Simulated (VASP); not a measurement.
ZrSeS, 3 atoms in the cell. The cell holds a slab with vacuum, 3 atoms: a = 3.643 Å, b = 3.643 Å, c = 31.134 Å, α = 90.00°, β = 90.00°, γ = 120.00°. 

* Program: VASP 6.6.1
* Task: single point
* Functional: r2SCAN
* Potentials or basis: VASP PAW PBE potentials, release 64 (Zr_sv, S, Se)
* Cutoff: 520 eV
* k mesh: 6 × 6 × 1
* Occupations: gaussian, width 0.01 eV
* Spin: no spin polarisation
* Dipole correction: yes
* Further INCAR settings: ALGO = Normal; EDIFF = 1e-06; NBANDS = 19

Potentials or basis: VASP PAW PBE potentials, release 64 (Zr_sv, S, Se).

Command:

```bash
$ cat potpaw_PBE.64/Zr_sv/POTCAR potpaw_PBE.64/S/POTCAR potpaw_PBE.64/Se/POTCAR > POTCAR
$ cp INCAR.step1 INCAR
$ mpirun -np 1 vasp_std > vasp.out
$ cp INCAR.step2 INCAR
$ mpirun -np 1 vasp_std > vasp.out
```

Hardware: 1 thread of Intel Xeon 8259CL (shared host).

Task: Estimate the wall time of this run.

Result: It took 13 min on 1 thread of Intel Xeon 8259CL, on a shared host, peak memory 0.53 GiB. Counts: k points 7.
